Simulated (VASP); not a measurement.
# I (Fmmm) in VASP: notebook, part 2 of 3

VASP 6.6.1.

## 3. Single point, r2SCAN

POSCAR reads:

```
I
1.0
    0.0000000000      2.3656004428      3.9098401324
    2.1922454667      0.0000000000      3.9098401324
    2.1922454667      2.3656004428      0.0000000000
I
1
Direct
    0.0000000000      0.0000000000      0.0000000000
```

INCAR.step1 reads:

```
PREC = Accurate
ENCUT = 520
ISMEAR = -1
SIGMA = 0.05
LREAL = False
LASPH = True
NELM = 80
NBANDS = 10
GGA = PE
ALGO = Normal
EDIFF = 1E-4
LWAVE = True
LCHARG = False
```

INCAR.step2 reads:

```
PREC = Accurate
ENCUT = 520
EDIFF = 1E-6
ISMEAR = -1
SIGMA = 0.05
LREAL = False
LASPH = True
NELM = 80
ALGO = Normal
ISIF = 2
LWAVE = False
LCHARG = True
METAGGA = R2SCAN
LMIXTAU = True
LELF = True
LVHAR = True
NBANDS = 10
ISTART = 1
```

KPOINTS reads:

```
Automatic mesh
0
Gamma
  5 5 5
```

Potentials or basis: VASP PAW PBE potentials, release 64 (I).

Launch:

```
$ cat potpaw_PBE.64/I/POTCAR > POTCAR
$ cp INCAR.step1 INCAR
$ mpirun -np 1 vasp_std > vasp.out
$ cp INCAR.step2 INCAR
$ mpirun -np 1 vasp_std > vasp.out
```

OUTCAR:

```text
PREC = Accurate
   ENCUT = 520
   EDIFF = 1E-6
   ISMEAR = -1
   LREAL = False
   LASPH = True
   NELM = 80
   ISIF = 2
   METAGGA = R2SCAN
   ISTART = 1

 ion  position               nearest neighbor table
   1  0.000  0.000  0.000-

  LATTYP: Found a face centered orthorhombic cell.
 ALAT       =     4.3844909334
 B/A-ratio  =     1.0790764441
 C/A-ratio  =     1.7834864717

  Lattice vectors:

 A1 = (   0.0000000000,   2.3656004428,   3.9098401324)
 A2 = (   2.1922454667,   0.0000000000,   3.9098401324)
 A3 = (   2.1922454667,   2.3656004428,   0.0000000000)

Analysis of symmetry for initial positions (statically):
=====================================================================
 Subroutine PRICEL returns:
 Original cell was already a primitive cell.

 Routine SETGRP: Setting up the symmetry group for a
 face centered orthorhombic supercell.

 Subroutine GETGRP returns: Found  8 space group operations
 (whereof  8 operations were pure point group operations)
 out of a pool of  8 trial point group operations.

The static configuration has the point symmetry D_2h.

[... 162 lines left out ...]
 fundamental gap:      0.0315521725
 Fermi energy:         2.5253017105

 k-point     1 :       0.0000    0.0000    0.0000
  band No.  band energies     occupation
      1     -11.1376      2.00000
      2       1.1791      2.00000
      3       4.1001      0.00000
      4       4.4359      0.00000
      5       8.2807      0.00000
      6      11.2011      0.00000
      7      12.2090      0.00000
      8      15.9978      0.00000
      9      16.3328      0.00000
     10      16.4363      0.00000
[... 287 lines left out ...]
 k-point    24 :      -0.4000    0.2000    0.4000
  band No.  band energies     occupation
      1      -8.5470      2.00000
      2      -0.7275      2.00000
      3      -0.2350      2.00000
      4       2.3342      1.95716
      5       8.4636      0.00000
      6      10.6857      0.00000
      7      11.3812      0.00000
      8      14.2968      0.00000
      9      16.2531      0.00000
     10      20.6557      0.00000

 [... further k-points ...]

------------------------ aborting loop because EDIFF is reached ----------------------------------------

  FORCE on cell =-STRESS in cart. coord.  units (eV):
  Direction    XX          YY          ZZ          XY          YZ          ZX
  --------------------------------------------------------------------------------------
  -------------------------------------------------------------------------------------
  Total       -0.1962159      0.1179812      0.0048449      0.0000000      0.0000000      0.0000000
  in kB       -7.7522046      4.6612651      0.1914158      0.0000000      0.0000000      0.0000000
  external PRESSURE =      -0.9665079 kB  Pullay stress =       0.0000000 kB

 VOLUME and BASIS-vectors are now :
 -----------------------------------------------------------------------------
  energy-cutoff  :      520.00
  volume of cell :       40.55
      direct lattice vectors                 reciprocal lattice vectors
     0.000000000  2.365600443  3.909840132    -0.228076649  0.211362828  0.127882467
     2.192245467  0.000000000  3.909840132     0.228076649 -0.211362828  0.127882467
     2.192245467  2.365600443  0.000000000     0.228076649  0.211362828 -0.127882467

 POSITION                                       TOTAL-FORCE (eV/Angst)
 -----------------------------------------------------------------------------------
      0.00000      0.00000      0.00000         0.000000      0.000000      0.000000
 -----------------------------------------------------------------------------------
    total drift:                                0.000000      0.000000     -0.000000

  FREE ENERGIE OF THE ION-ELECTRON SYSTEM (eV)
  ---------------------------------------------------
  free  energy   TOTEN  =       -24.4236465719 eV

  energy  without entropy=      -24.4100869693  energy(sigma->0) =      -24.41686677
```

OUTCAR.step1:

```text
PREC = Accurate
   ENCUT = 520
   ISMEAR = -1
   LREAL = False
   LASPH = True
   NELM = 80
[... 529 lines left out ...]
 POSITION                                       TOTAL-FORCE (eV/Angst)
 -----------------------------------------------------------------------------------
      0.00000      0.00000      0.00000         0.000000      0.000000      0.000000
 -----------------------------------------------------------------------------------
    total drift:                                0.000000      0.000000     -0.000000

  FREE ENERGIE OF THE ION-ELECTRON SYSTEM (eV)
  ---------------------------------------------------
  free  energy   TOTEN  =        -1.4193213406 eV

  energy  without entropy=       -1.4049127428  energy(sigma->0) =       -1.41211704
```

OSZICAR.step1:

```text
N       E                     dE             d eps       ncg     rms          rms(c)
DAV:   1     0.204004185841E+02    0.20400E+02   -0.24332E+03   540   0.491E+02
DAV:   2    -0.578112003653E+00   -0.20979E+02   -0.20500E+02   684   0.848E+01
DAV:   3    -0.143628059085E+01   -0.85817E+00   -0.84679E+00   666   0.173E+01
DAV:   4    -0.144373536327E+01   -0.74548E-02   -0.74536E-02   684   0.195E+00
DAV:   5    -0.144385234376E+01   -0.11698E-03   -0.11698E-03   694   0.224E-01    0.513E+00
DAV:   6    -0.142404415059E+01    0.19808E-01   -0.17250E-02   580   0.615E-01    0.321E+00
DAV:   7    -0.142025094101E+01    0.37932E-02   -0.28684E-02   574   0.823E-01    0.275E-01
DAV:   8    -0.142018538942E+01    0.65552E-04   -0.80390E-03   562   0.432E-01    0.173E-01
DAV:   9    -0.141932470281E+01    0.86069E-03   -0.12591E-03   574   0.172E-01    0.266E-02
DAV:  10    -0.141932134058E+01    0.33622E-05   -0.77442E-05   368   0.522E-02
   1 F= -.14193213E+01 E0= -.14121170E+01  d E =-.144086E-01
```

It took 92 s on 1 thread of Oxide Virtual Turin-like, shared host; peak memory 0.14 GiB.

What came out:

| Property | Result |
| --- | --- |
| Free energy | -24.4236 eV |
| Pressure | -0.1 GPa |
| Band gap on the k mesh | zero (an odd number of electrons rules out a gap without spin polarisation) |

Levels at points of the mesh, in eV from the Fermi level:
```tsv
k point	band 1	band 2	band 3	band 4	band 5	band 6	band 7	band 8	band 9
(0.00, 0.00, 0.00)	-13.66	-1.35	1.57	1.91	5.76	8.68	9.68	13.47	13.81
```

Caveat: the k points lie up to 0.42 Å⁻¹ apart, too coarse for converged energies and pressures of a metal; the PAW data sets were made with another functional, which shifts forces and pressure a little; spin-orbit coupling is left out, which moves the levels of the heavy elements; an odd number of electrons without spin polarisation forces a metal; a magnetic or distorted state may lie lower.

## 4. Single point, HSE06

POSCAR is that of step 3.

INCAR.step1 reads:

```
SYSTEM = I
ALGO = Normal
EDIFF = 1E-5
ENCUT = 520
GGA = PE
ISIF = 2
ISMEAR = -1
LASPH = .TRUE.
LCHARG = .FALSE.
LREAL = .FALSE.
LWAVE = .TRUE.
NBANDS = 10
NELM = 100
PREC = Accurate
SIGMA = 0.05
```

INCAR.step2 reads:

```
SYSTEM = I
ALGO = Normal
EDIFF = 1E-6
ENCUT = 520
GGA = PE
HFSCREEN = 0.2079
ISIF = 2
ISMEAR = -1
ISTART = 1
LASPH = .TRUE.
LCHARG = .FALSE.
LHFCALC = .TRUE.
LREAL = .FALSE.
LWAVE = .FALSE.
NBANDS = 10
NELM = 100
PREC = Accurate
PRECFOCK = Normal
SIGMA = 0.05
```

KPOINTS reads:

```
k-points
0
G
  5 5 5
  0 0 0
```

Launch:

```
$ cat potpaw_PBE.64/I/POTCAR > POTCAR
$ cp INCAR.step1 INCAR
$ mpirun -np 1 vasp_std > vasp.out
$ cp INCAR.step2 INCAR
$ mpirun -np 1 vasp_std > vasp.out
```

Wall time 27 min (1 thread of Oxide Virtual Turin-like, shared host); peak memory 0.25 GiB.

Results (log left out):

- Free energy: -1.8115 eV
- Pressure: -1.0 GPa
- Band gap on the k mesh: zero (an odd number of electrons rules out a gap without spin polarisation)

Stress tensor (GPa, compression positive):
```
-2.37  0.00  0.00
 0.00 -1.29  0.00
 0.00  0.00  0.66
```

Levels at points of the mesh, in eV from the Fermi level:
| k point | band 2 | band 3 | band 4 | band 5 | band 6 | band 7 |
| --- | --- | --- | --- | --- | --- | --- |
| (0.00, 0.00, 0.00) | -1.71 | 1.77 | 2.13 | 5.91 | 8.95 | 9.68 |

Caveat: the k points lie up to 0.42 Å⁻¹ apart, too coarse for converged energies and pressures of a metal; the PAW data sets were made with another functional, which shifts forces and pressure a little; spin-orbit coupling is left out, which moves the levels of the heavy elements; an odd number of electrons without spin polarisation forces a metal; a magnetic or distorted state may lie lower.

## 5. Single point, PBE0

POSCAR is that of step 4.

INCAR.step1 reads:

```
SYSTEM = I
PREC = Accurate ; ENCUT = 520
EDIFF = 1E-5 ; ISMEAR = -1
SIGMA = 0.05 ; LREAL = .False.
LASPH = .True. ; NELM = 100
ALGO = Normal ; ISIF = 2
LWAVE = .True. ; LCHARG = .False.
NBANDS = 10 ; GGA = PE
```

INCAR.step2 reads:

```
SYSTEM = I
PREC = Accurate ; ENCUT = 520
EDIFF = 1E-6 ; ISMEAR = -1
SIGMA = 0.05 ; LREAL = .False.
LASPH = .True. ; NELM = 100
ALGO = Normal ; ISIF = 2
LWAVE = .False. ; LCHARG = .False.
GGA = PE ; LHFCALC = .True.
AEXX = 0.25 ; PRECFOCK = Normal
NBANDS = 10 ; ISTART = 1
```

KPOINTS reads:

```
regular mesh
0
Gamma
  5 5 5
  0 0 0
```

Launch:

```
$ cat potpaw_PBE.64/I/POTCAR > POTCAR
$ cp INCAR.step1 INCAR
$ mpirun -np 1 vasp_std > vasp.out
$ cp INCAR.step2 INCAR
$ mpirun -np 1 vasp_std > vasp.out
```

It took 21 min on 1 thread of Oxide Virtual Turin-like, shared host; peak memory 0.15 GiB.

It converged, with:

```yaml
Free_energy: -2.1143 eV
Pressure: -1.2 GPa
Band_gap_on_the_k_mesh: zero (an odd number of electrons rules out a gap without spin polarisation)
```

Stress tensor (GPa, compression positive):
```
-2.54  0.00  0.00
 0.00 -1.55  0.00
 0.00  0.00  0.43
```

Levels at points of the mesh, in eV from the Fermi level:
| k point | band 1 | band 2 | band 3 | band 4 | band 5 | band 6 | band 7 | band 8 | band 9 |
| --- | --- | --- | --- | --- | --- | --- | --- | --- | --- |
| (0.00, 0.00, 0.00) | -15.01 | -2.10 | 2.09 | 2.47 | 6.23 | 9.33 | 10.04 | 14.20 | 14.44 |

Caveat: the k points lie up to 0.42 Å⁻¹ apart, too coarse for converged energies and pressures of a metal; the PAW data sets were made with another functional, which shifts forces and pressure a little; spin-orbit coupling is left out, which moves the levels of the heavy elements; an odd number of electrons without spin polarisation forces a metal; a magnetic or distorted state may lie lower.

[end of part 2 of 3]

The gap in the log of VASP goes by the Fermi energy; the results here count the filled bands.